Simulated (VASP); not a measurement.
# NbTeS in VASP: further runs, part 2 of 2

VASP 6.6.1. The steps go on from the part before.

### Step 4. Single point, PBE+D3(BJ)

This run uses another cell than the first one.

Input file INCAR:

```
SYSTEM = NbTeS
PREC = Accurate
ENCUT = 400
EDIFF = 1E-6
ISMEAR = 0
SIGMA = 0.1
LREAL = .False.
LASPH = .True.
NELM = 120
ALGO = Normal
ISIF = 2
LWAVE = .False.
LCHARG = .True.
LDIPOL = .True.
IDIPOL = 3
DIPOL = 0.5 0.5 0.500
GGA = PE
IVDW = 12
LELF = .True.
LVHAR = .True.
LVACPOTAV = .True.
NBANDS = 20
GGA_COMPAT = .False.
NELMDL = -8
```

Input file KPOINTS:

```
Automatic mesh
0
Gamma
  15 15 1
  0 0 0
```

Input file POSCAR:

```
NbTeS
1.0
    3.3940000000      0.0000000000      0.0000000000
   -1.6970000000      2.9392902205      0.0000000000
    0.0000000000      0.0000000000     32.0000000000
Nb S Te
1 1 1
Direct
    0.0000000000      0.0000000000      0.5055537711
    0.3333333333      0.6666666667      0.5491338187
    0.6666666667      0.3333333333      0.4451650687
```

Potentials or basis: VASP PAW PBE potentials, release 64 (Nb_sv, S, Te).

Command:

```bash
$ cat potpaw_PBE.64/Nb_sv/POTCAR potpaw_PBE.64/S/POTCAR potpaw_PBE.64/Te/POTCAR > POTCAR
$ mpirun -np 1 vasp_std > vasp.out
```

OUTCAR:

```text
SYSTEM = NbTeS
   PREC = Accurate
   ENCUT = 400
   EDIFF = 1E-6
   ISMEAR = 0
   LREAL = .False.
   LASPH = .True.
   NELM = 120
   ISIF = 2
   GGA = PE
   IVDW = 12
   NELMDL = -8
 IVDW          = 12

 ion  position               nearest neighbor table
   1  0.000  0.000  0.506-   2 2.41   2 2.41   2 2.41   3 2.75   3 2.75   3 2.75
   2  0.333  0.667  0.549-   1 2.41   1 2.41   1 2.41
   3  0.667  0.333  0.445-   1 2.75   1 2.75   1 2.75

  LATTYP: Found a hexagonal cell.
 ALAT       =     3.3940000000
 C/A-ratio  =     9.4284030642

  Lattice vectors:

 A1 = (   3.3940000000,   0.0000000000,   0.0000000000)
 A2 = (  -1.6970000000,   2.9392902205,   0.0000000000)
 A3 = (   0.0000000000,   0.0000000000,  32.0000000000)

Analysis of symmetry for initial positions (statically):
=====================================================================
 Subroutine PRICEL returns:
 Original cell was already a primitive cell.

 Routine SETGRP: Setting up the symmetry group for a
 hexagonal supercell.

 Subroutine GETGRP returns: Found  6 space group operations
 (whereof  6 operations were pure point group operations)
 out of a pool of 24 trial point group operations.

The static configuration has the point symmetry C_3v.

Analysis of symmetry for dynamics (positions and initial velocities):
=====================================================================
 Subroutine PRICEL returns:
 Original cell was already a primitive cell.

 Routine SETGRP: Setting up the symmetry group for a
 hexagonal supercell.

 Subroutine GETGRP returns: Found  6 space group operations
 (whereof  6 operations were pure point group operations)
 out of a pool of 24 trial point group operations.

The dynamic configuration has the point symmetry C_3v.

 Subroutine INISYM returns: Found  6 space group operations
 (whereof  6 operations are pure point group operations),
 and found     1 'primitive' translations

----------------------------------------------------------------------------------------
[... 118 lines left out ...]
  Thomas-Fermi vector in A             =   1.784558
   LORBIT       =      0    0 simple, 1 ext, 2 COOP (PROOUT), +10 PAW based schemes
   GGA     = PE    functional components
   LHFCALC =     F    Hartree Fock is set to
   AEXX    =    0.0000 exact exchange contribution
   IVDW    =    12    specifies the selected vdW correction
   LEPSILON=     F    determine dielectric tensor
   LRPA    =     F    only Hartree local field effects (RPA)
 non-spin polarized calculation
 Gauss-broadening in eV      SIGMA  =   0.10
  energy-cutoff  :      400.00
  volume of cell :      319.23
 maximum number of plane-waves:      5901
 NGX is ok and might be reduce to    24
   NGX = 11   NGY = 11   NGZ =105

 number of electron      25.0000002 magnetization

 dipolmoment           0.000000      0.000000      0.045679 electrons x Angstroem

 Free energy of the ion-electron system (eV)
  ---------------------------------------------------
  ext. energy  EPLUGINS =         0.00000000
  ---------------------------------------------------
  free energy    TOTEN  =       -19.39249472 eV

  energy without entropy =      -19.37560080  energy(sigma->0) =      -19.38404776

 E-fermi :  -2.0450     XC(G=0):  -2.5008

 val. band max:       -2.0453573243   @ k =   0.2000   0.2000   0.0000
 cond. band min:      -2.0014788333   @ k =   0.0000   0.0000   0.0000
 fundamental gap:      0.0438784910
 Fermi energy:        -2.0450161206

 k-point     1 :       0.0000    0.0000    0.0000
  band No.  band energies     occupation
      1     -57.3682      2.00000
      2     -33.5187      2.00000
      3     -33.3677      2.00000
      4     -33.3677      2.00000
      5     -15.9861      2.00000
      6     -14.7825      2.00000
[... 541 lines left out ...]
     19       4.7844      0.00000
     20       5.3482      0.00000

 [... further k-points ...]

------------------------ aborting loop because EDIFF is reached ----------------------------------------

 Edisp (eV)   -1.10972

 E8    (eV) :    -0.5225

  FORCE on cell =-STRESS in cart. coord.  units (eV):
  Direction    XX          YY          ZZ          XY          YZ          ZX
  --------------------------------------------------------------------------------------
  -------------------------------------------------------------------------------------
  Total       3.23066     3.23066     3.03588    -0.00000     0.00000     0.00000
  in kB      16.21427    16.21427    15.23670    -0.00000     0.00000     0.00000
  external pressure =       15.89 kB  Pullay stress =        0.00 kB

 VOLUME and BASIS-vectors are now :
 -----------------------------------------------------------------------------
  energy-cutoff  :      400.00
  volume of cell :      319.23
      direct lattice vectors                 reciprocal lattice vectors
     3.394000000  0.000000000  0.000000000     0.294637596  0.170109095  0.000000000
    -1.697000000  2.939290221  0.000000000     0.000000000  0.340218190  0.000000000
     0.000000000  0.000000000 32.000000000     0.000000000  0.000000000  0.031250000

 POSITION                                       TOTAL-FORCE (eV/Angst)
 -----------------------------------------------------------------------------------
      0.00000      0.00000     16.17772         0.000000     -0.000000     -0.043081
     -0.00000      1.95953     17.57228        -0.000000      0.000000      0.967631
      1.69700      0.97976     14.24528        -0.000000     -0.000000     -0.924551
 -----------------------------------------------------------------------------------
    total drift:                                0.000000     -0.000000     -0.000109

  FREE ENERGIE OF THE ION-ELECTRON SYSTEM (eV)
  ---------------------------------------------------
  free  energy   TOTEN  =       -20.5022121801 eV

  energy  without entropy=      -20.4853182576  energy(sigma->0) =      -20.49376522

 vacuum level on the upper side and lower side of the slab         3.065         2.236
```

OSZICAR:

```text
N       E                     dE             d eps       ncg     rms          rms(c)
DAV:   1     0.132960490145E+03    0.13296E+03   -0.10135E+04  1504   0.741E+02
DAV:   2    -0.344593788738E+01   -0.13641E+03   -0.13334E+03  1544   0.202E+02
DAV:   3    -0.201451388725E+02   -0.16699E+02   -0.16590E+02  2112   0.599E+01
[... 18 lines left out ...]
DAV:  22    -0.193924484660E+02   -0.21162E-04   -0.48033E-07  1256   0.448E-03    0.423E-03
DAV:  23    -0.193924755642E+02   -0.27098E-04   -0.43144E-07  1180   0.267E-03    0.143E-03
DAV:  24    -0.193924865646E+02   -0.11000E-04   -0.50650E-07  1180   0.230E-03    0.828E-04
DAV:  25    -0.193924902208E+02   -0.36562E-05   -0.60480E-08  1144   0.113E-03    0.316E-04
DAV:  26    -0.193924940467E+02   -0.38260E-05   -0.15057E-07   996   0.128E-03    0.541E-04
DAV:  27    -0.193924947214E+02   -0.67468E-06   -0.11536E-08  1096   0.626E-04
   1 F= -.20502212E+02 E0= -.20493765E+02  d E =-.168939E-01
```

It took 3.5 min on 1 thread of Intel Xeon (Emerald Rapids), shared host; peak memory 0.42 GiB.

Results:

- Free energy: -20.5022 eV
- Largest force: 0.968 eV/Å
- Band gap on the k mesh: zero (an odd number of electrons rules out a gap without spin polarisation)
- Dispersion energy per atom: -0.370 eV

Forces in eV/Å, atoms in the order of the input:
```
Nb   0.000  0.000 -0.043
S    0.000  0.000  0.968
Te   0.000  0.000 -0.925
```

Levels at points of the mesh, in eV from the Fermi level:
```tsv
k point	band 10	band 11	band 12	band 13	band 14	band 15	band 16	band 17
(0.00, 0.00, 0.00)	-2.93	0.04	0.04	0.34	1.11	1.11	3.62	4.35
```

Caveat: spin-orbit coupling is left out, which moves the levels of the heavy elements; an odd number of electrons without spin polarisation forces a metal; a magnetic or distorted state may lie lower.

### Step 5. Overview

| cell | gap on the mesh (eV) | largest force (eV/Å) |
| --- | --- | --- |
| a = 3.533, b = 3.533, c = 32.000 Å, angles 90.0, 90.0, 120.0°, 3 atoms, atomic positions A | none | 0.57 |
| a = 3.533, b = 3.533, c = 32.000 Å, angles 90.0, 90.0, 120.0°, 3 atoms, atomic positions B | none | 0.57 |
| a = 3.394, b = 3.394, c = 32.000 Å, angles 90.0, 90.0, 120.0°, 3 atoms, atomic positions C | none | 0.97 |

Alike in all rows: task single point; level PBE+D3(BJ); potentials or basis VASP PAW PBE potentials, release 64 (Nb_sv, S, Te); no spin polarisation; k mesh 15 × 15 × 1; cutoff (eV) 400; smearing gaussian 0.1 eV.

Caveats: spin-orbit coupling is left out, which moves the levels of the heavy elements; an odd number of electrons without spin polarisation forces a metal; a magnetic or distorted state may lie lower.

Total energies depend on the potentials used, so only differences within one code and one set of settings carry meaning.

The gap in the log of VASP goes by the Fermi energy; the results here count the filled bands.